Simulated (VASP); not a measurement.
# HfB in VASP: further runs, part 2 of 3

VASP 6.6.1.

### Step 3. Relaxation of cell and atoms, PBEsol

This run uses another cell than the first one, of 13.71 Å³/atom, 0.943 times its volume.

The input, INCAR:

```
SYSTEM = HfB
ALGO = Normal
EDIFF = 1E-6
EDIFFG = -0.005
ENCUT = 600
GGA = PS
IBRION = 2
ISIF = 3
ISMEAR = 0
LASPH = .TRUE.
LCHARG = .FALSE.
LREAL = .FALSE.
LWAVE = .FALSE.
NELM = 100
NSW = 100
PREC = Accurate
SIGMA = 0.1
```

The input, KPOINTS:

```
k-points
0
G
  16 16 16
  0 0 0
```

The input, POSCAR:

```
HfB
1.0
    0.0000000000      2.3934782255      2.3934782255
    2.3934782255      0.0000000000      2.3934782255
    2.3934782255      2.3934782255      0.0000000000
Hf B
1 1
Direct
    0.5000000000      0.5000000000      0.5000000000
    0.0000000000      0.0000000000      0.0000000000
```

Potentials or basis: VASP PAW PBE potentials, release 64 (Hf_pv, B).

Run with:

```sh
$ cat potpaw_PBE.64/Hf_pv/POTCAR potpaw_PBE.64/B/POTCAR > POTCAR
$ mpirun -np 1 vasp_std > vasp.out
```

OUTCAR:

```text
SYSTEM = HfB
   EDIFF = 1E-6
   EDIFFG = -0.005
   ENCUT = 600
   GGA = PS
   IBRION = 2
   ISIF = 3
   ISMEAR = 0
   LASPH = .TRUE.
   LREAL = .FALSE.
   NELM = 100
   NSW = 100
   PREC = Accurate

 ion  position               nearest neighbor table
   1  0.500  0.500  0.500-   2 2.39   2 2.39   2 2.39   2 2.39   2 2.39   2 2.39
   2  0.000  0.000  0.000-   1 2.39   1 2.39   1 2.39   1 2.39   1 2.39   1 2.39

  LATTYP: Found a face centered cubic cell.
 ALAT       =     4.7869564510

  Lattice vectors:

 A1 = (   0.0000000000,   2.3934782255,   2.3934782255)
 A2 = (   2.3934782255,   0.0000000000,   2.3934782255)
 A3 = (   2.3934782255,   2.3934782255,   0.0000000000)

Analysis of symmetry for initial positions (statically):
=====================================================================
 Subroutine PRICEL returns:
 Original cell was already a primitive cell.

 Routine SETGRP: Setting up the symmetry group for a
 face centered cubic supercell.

 Subroutine GETGRP returns: Found 48 space group operations
 (whereof 48 operations were pure point group operations)
 out of a pool of 48 trial point group operations.

The static configuration has the point symmetry O_h .

Analysis of symmetry for dynamics (positions and initial velocities):
=====================================================================
 Subroutine PRICEL returns:
 Original cell was already a primitive cell.

 Routine SETGRP: Setting up the symmetry group for a
 face centered cubic supercell.

 Subroutine GETGRP returns: Found 48 space group operations
 (whereof 48 operations were pure point group operations)
 out of a pool of 48 trial point group operations.

The dynamic configuration has the point symmetry O_h .

 Subroutine INISYM returns: Found 48 space group operations
 (whereof 48 operations are pure point group operations),
 and found     1 'primitive' translations

----------------------------------------------------------------------------------------

                                     Primitive cell

  volume of cell :      27.4232

  direct lattice vectors                    reciprocal lattice vectors
     0.000000000  2.393478226  2.393478226    -0.208901002  0.208901002  0.208901002
     2.393478226  0.000000000  2.393478226     0.208901002 -0.208901002  0.208901002
     2.393478226  2.393478226  0.000000000     0.208901002  0.208901002 -0.208901002

  length of vectors
     3.384889368  3.384889368  3.384889368     0.361827150  0.361827150  0.361827150

  position of ions in fractional coordinates (direct lattice)
     0.500000000  0.500000000  0.500000000
     0.000000000  0.000000000  0.000000000

  ion indices of the primitive-cell ions
   primitive index   ion index
                 1           1
                 2           2

----------------------------------------------------------------------------------------

 KPOINTS: k-points

Automatic generation of k-mesh.
 Grid dimensions read from file:
 generate k-points for:   16   16   16

 Generating k-lattice:

  Cartesian coordinates                     Fractional coordinates (reciprocal lattice)
    -0.013056313  0.013056313  0.013056313     0.062500000  0.000000000  0.000000000
[... 43 lines left out ...]
   total plane-waves  NPLWV =  21952
   dimension x,y,z NGX =    28 NGY =   28 NGZ =   28
   dimension x,y,z NGXF=    56 NGYF=   56 NGZF=   56
   ions per type =               1   1
   NGX,Y,Z   is equivalent  to a cutoff of  13.75, 13.75, 13.75 a.u.
   NGXF,Y,Z  is equivalent  to a cutoff of  27.50, 27.50, 27.50 a.u.
 SYSTEM =  HfB
   PREC   = accura    normal or accurate (medium, high low for compatibility)
   ISTART =      0    job   : 0-new  1-cont  2-samecut
   ICHARG =      2    charge: 1-file 2-atom 10-const
   ISPIN  =      1    spin polarized calculation?
   LNONCOLLINEAR =      F non collinear calculations
   LSORBIT =      F    spin-orbit coupling
   LASPH  =      T    aspherical Exc in radial PAW
   ENCUT  =  600.0 eV  44.10 Ry    6.64 a.u.   6.76  6.76  6.76*2*pi/ulx,y,z
   NELM   =    100;   NELMIN=  2; NELMDL= -5     # of ELM steps
   EDIFF  = 0.1E-05   stopping-criterion for ELM
   LREAL  =      F    real-space projection
   EDIFFG = -.5E-02   stopping-criterion for IOM
   NSW    =    100    number of steps for IOM
   IBRION =      2    ionic relax: 0-MD 1-quasi-New 2-CG
   NFREE  =      1    steps in history (QN), initial steepest desc. (CG)
   ISIF   =      3    stress and relaxation
   ISYM   =      2    0-nonsym 1-usesym 2-fastsym
   POTIM  = 0.5000    time-step for ionic-motion
   TEBEG  =    0.0;   TEEND  =   0.0 temperature during run
   PSTRESS=    0.0 pullay stress
   NELECT =      13.0000    total number of electrons
   NUPDOWN=      -1.0000    fix difference up-down
   EMIN   =  10.00;   EMAX   =-10.00  energy-range for DOS
   EFERMI =   0.00;   METHOD = LEGACY
   ISMEAR =     0;   SIGMA  =   0.10  broadening in eV -4-tet -1-fermi 0-gaus
   EFERMI_NEDOS =   21; number of points for ismear=-14 and -15
   IALGO  =     38    algorithm
   IMIX   =      4    mixing-type and parameters
     AMIX     =   0.40;   BMIX     =  1.00
     AMIX_MAG =   1.60;   BMIX_MAG =  1.00
  volume/ion in A,a.u.               =      13.71        92.53
  Fermi-wavevector in a.u.,A,eV,Ry     =   1.276487  2.412211 22.169600  1.629420
  Thomas-Fermi vector in A             =   2.409141
   LORBIT       =      0    0 simple, 1 ext, 2 COOP (PROOUT), +10 PAW based schemes
   GGA     = PS    functional components
   LHFCALC =     F    Hartree Fock is set to
   AEXX    =    0.0000 exact exchange contribution
   IVDW    =     0    specifies the selected vdW correction
   LEPSILON=     F    determine dielectric tensor
   LRPA    =     F    only Hartree local field effects (RPA)
 conjugate gradient relaxation of ions
 non-spin polarized calculation
 Gauss-broadening in eV      SIGMA  =   0.10
  energy-cutoff  :      600.00
  volume of cell :       27.42
 maximum number of plane-waves:       941
   NGX = 13   NGY = 13   NGZ = 13

--------------------------------------- Ionic step        1  -------------------------------------------

 number of electron      12.9999999 magnetization

 Free energy of the ion-electron system (eV)
  ---------------------------------------------------
  ext. energy  EPLUGINS =         0.00000000
  ---------------------------------------------------
  free energy    TOTEN  =       -18.41253527 eV

  energy without entropy =      -18.40828556  energy(sigma->0) =      -18.41041042

------------------------ aborting loop because EDIFF is reached ----------------------------------------

  FORCE on cell =-STRESS in cart. coord.  units (eV):
  Direction    XX          YY          ZZ          XY          YZ          ZX
  --------------------------------------------------------------------------------------
  -------------------------------------------------------------------------------------
  Total        0.0664670      0.0664670      0.0664670      0.0000000      0.0000000     -0.0000000
  in kB        3.8832745      3.8832745      3.8832745      0.0000000      0.0000000     -0.0000000
  external PRESSURE =       3.8832745 kB  Pullay stress =       0.0000000 kB
[... 59 lines left out ...]
--------------------------------------- Ionic step        3  -------------------------------------------

 number of electron      12.9999999 magnetization

 Free energy of the ion-electron system (eV)
  ---------------------------------------------------
  ext. energy  EPLUGINS =         0.00000000
  ---------------------------------------------------
  free energy    TOTEN  =       -18.41261766 eV

  energy without entropy =      -18.40836343  energy(sigma->0) =      -18.41049055

 E-fermi :   4.3219     XC(G=0): -11.8943

 val. band max:        4.2854859055   @ k =   0.3125   0.2500   0.0625
 cond. band min:       4.3232119554   @ k =   0.5000   0.2500   0.0000
 fundamental gap:      0.0377260499
 Fermi energy:         4.3218664976

 k-point     1 :       0.0000    0.0000    0.0000
  band No.  band energies     occupation
      1     -24.5010      2.00000
      2     -24.5010      2.00000
      3     -24.5010      2.00000
      4      -4.8827      2.00000
      5       6.3585      0.00000
      6       6.3585      0.00000
      7       6.3585      0.00000
      8       8.0087      0.00000
      9       8.0087      0.00000
     10       8.0087      0.00000
[... 287 lines left out ...]
 k-point    24 :      -0.0625    0.0625    0.0000
  band No.  band energies     occupation
      1     -24.5478      2.00000
      2     -24.5147      2.00000
      3     -24.5029      2.00000
      4      -4.6200      2.00000
      5       5.6729      0.00000
      6       5.7402      0.00000
      7       6.1613      0.00000
      8       6.5082      0.00000
      9       7.5202      0.00000
     10       8.5592      0.00000

 [... further k-points ...]
[... 5 lines left out ...]
  --------------------------------------------------------------------------------------
  -------------------------------------------------------------------------------------
  Total       -0.0032427     -0.0032427     -0.0032427     -0.0000000     -0.0000000      0.0000000
  in kB       -0.1890141     -0.1890141     -0.1890141     -0.0000000     -0.0000000      0.0000000
  external PRESSURE =      -0.1890141 kB  Pullay stress =       0.0000000 kB
[... 17 lines left out ...]
  FREE ENERGIE OF THE ION-ELECTRON SYSTEM (eV)
  ---------------------------------------------------
  free  energy   TOTEN  =       -18.4126176629 eV

  energy  without entropy=      -18.4083634288  energy(sigma->0) =      -18.41049055

 reached required accuracy - stopping structural energy minimisation
```

OSZICAR:

```text
N       E                     dE             d eps       ncg     rms          rms(c)
DAV:   1     0.161972579207E+02    0.16197E+02   -0.80823E+03  2908   0.135E+03
DAV:   2    -0.190111205271E+02   -0.35208E+02   -0.33849E+02  3664   0.206E+02
[... 18 lines left out ...]
   2 F= -.18412517E+02 E0= -.18410384E+02  d E =0.185644E-04
       N       E                     dE             d eps       ncg     rms          rms(c)
DAV:   1    -0.184128782591E+02   -0.36198E-03   -0.72103E-03  2918   0.855E-01    0.207E-01
DAV:   2    -0.184126771625E+02    0.20110E-03   -0.31247E-04  2934   0.183E-01    0.107E-01
DAV:   3    -0.184126170264E+02    0.60136E-04   -0.19354E-04  3216   0.126E-01    0.946E-02
DAV:   4    -0.184126176629E+02   -0.63643E-06   -0.23170E-06  3048   0.176E-02
   3 F= -.18412618E+02 E0= -.18410491E+02  d E =-.823902E-04
```

CONTCAR:

```text
HfB
   1.00000000000000
     0.0000000000000000    2.3953218518459423    2.3953218518459423
     2.3953218518459423    0.0000000000000000    2.3953218518459423
     2.3953218518459423    2.3953218518459423   -0.0000000000000000
  Hf              B
     1     1
Direct
     0.5000000000000000    0.5000000000000000    0.5000000000000000
     0.0000000000000000    0.0000000000000000    0.0000000000000000

  0.00000000E+00  0.00000000E+00  0.00000000E+00
  0.00000000E+00  0.00000000E+00  0.00000000E+00
```

Wall time 65 s (1 thread of Intel Xeon Platinum 8375C at 2.90GHz (Ice Lake), shared host); peak memory 0.2 GiB.

Results:

* Free energy: -18.4126 eV
* Relaxed volume: 13.74 Å³/atom
* Relaxed cell: a = 3.387 Å, b = 3.387 Å, c = 3.387 Å, α = 60.00°, β = 60.00°, γ = 60.00°
* Space group after relaxing (to 0.05 Å): Fm-3m (No. 225)
* Energy gained by relaxing: 0.0 meV/atom
* Ionic steps: 3
* Pressure after relaxing: 0.0 GPa

Final structure:
```cif
data_structure
_symmetry_space_group_name_H-M 'P 1'
_symmetry_Int_Tables_number 1
_cell_length_a 3.3875
_cell_length_b 3.3875
_cell_length_c 3.3875
_cell_angle_alpha 60.000
_cell_angle_beta 60.000
_cell_angle_gamma 60.000
_cell_volume 27.49
loop_
_atom_site_label
_atom_site_type_symbol
_atom_site_fract_x
_atom_site_fract_y
_atom_site_fract_z
_atom_site_occupancy
Hf1 Hf 0.50000 0.50000 0.50000 1
B1 B 0.00000 0.00000 0.00000 1
```

Caveat: the PAW data sets were made with another functional, which shifts forces and pressure a little; spin-orbit coupling is left out, which moves the levels of the heavy elements.

### Step 4. Single point, PBEsol (shear of c along a, cell held: +1.5 %)

The input, INCAR:

```
PREC = Accurate
ENCUT = 520
EDIFF = 1E-6
ISMEAR = 0
SIGMA = 0.1
LREAL = F
LASPH = T
NELM = 60
ALGO = Normal
ISIF = 2
LWAVE = F
LCHARG = F
GGA = PS
NBANDS = 21
```

The input, KPOINTS:

```
Automatic mesh
0
Gamma
  16 16 12
```

The input, POSCAR:

```
HfB
1.0
    2.3939476943      2.3939476943      0.0000000000
   -2.3939476943      2.3939476943      0.0000000000
    0.0507832995      0.0507832995      4.7878953885
Hf B
2 2
Direct
    0.5000000000      0.5000000000      0.0000000000
    0.0000000000      0.0000000000      0.5000000000
    0.0000000000      0.0000000000      0.0000000000
    0.5000000000      0.5000000000      0.5000000000
```

Run with:

```sh
$ cat potpaw_PBE.64/Hf_pv/POTCAR potpaw_PBE.64/B/POTCAR > POTCAR
$ mpirun -np 1 vasp_std > vasp.out
```

Run time: 5.1 min. Hardware: 1 thread of Intel Xeon Platinum 8559C (Emerald Rapids), shared host; peak memory 0.89 GiB.

The run converged. Its results:

| Quantity | Value |
| --- | --- |
| Free energy | -36.8207 eV |
| Pressure | 0.3 GPa |
| Band gap on the k mesh | zero (band 13 reaches 6.38 eV, above the bottom of band 14 at 3.07 eV) |

Stress tensor (GPa, compression positive):
```
 0.35 -0.02 -0.63
-0.02  0.35 -0.63
-0.63 -0.63  0.29
```

Levels at points of the mesh, in eV from the Fermi level:
```tsv
k point	band 10	band 11	band 12	band 13	band 14	band 15	band 16	band 17	band 18	band 19
(0.00, 0.00, 0.00)	-0.89	1.93	2.03	2.04	2.04	2.13	3.62	3.68	3.74	3.79
(0.50, 0.00, 0.00)	-2.82	-1.11	-1.11	-0.76	-0.76	4.21	4.21	6.05	6.05	6.53
(0.00, 0.50, 0.00)	-2.82	-1.12	-1.12	-0.76	-0.76	4.21	4.21	6.05	6.05	6.53
(0.50, 0.50, 0.00)	-1.19	-0.89	-0.89	1.97	1.97	2.11	2.11	5.54	5.54	6.96
(0.00, 0.00, 0.50)	-1.66	0.28	0.28	1.39	1.39	1.39	1.39	4.57	4.57	6.57
(0.50, 0.00, 0.50)	-4.30	-1.30	-1.22	-1.18	-1.10	5.70	5.78	5.79	5.89	6.62
(0.00, 0.50, 0.50)	-4.36	-1.27	-1.27	-1.13	-1.13	5.69	5.69	5.87	5.87	6.69
(0.50, 0.50, 0.50)	-1.37	-1.37	-1.37	-1.27	-1.27	4.98	4.98	4.98	4.98	6.91
```

Caveat: the cell differs from its parent crystal (shear of c along a, cell held: +1.5 %); the PAW data sets were made with another functional, which shifts forces and pressure a little; spin-orbit coupling is left out, which moves the levels of the heavy elements.

[end of part 2 of 3]
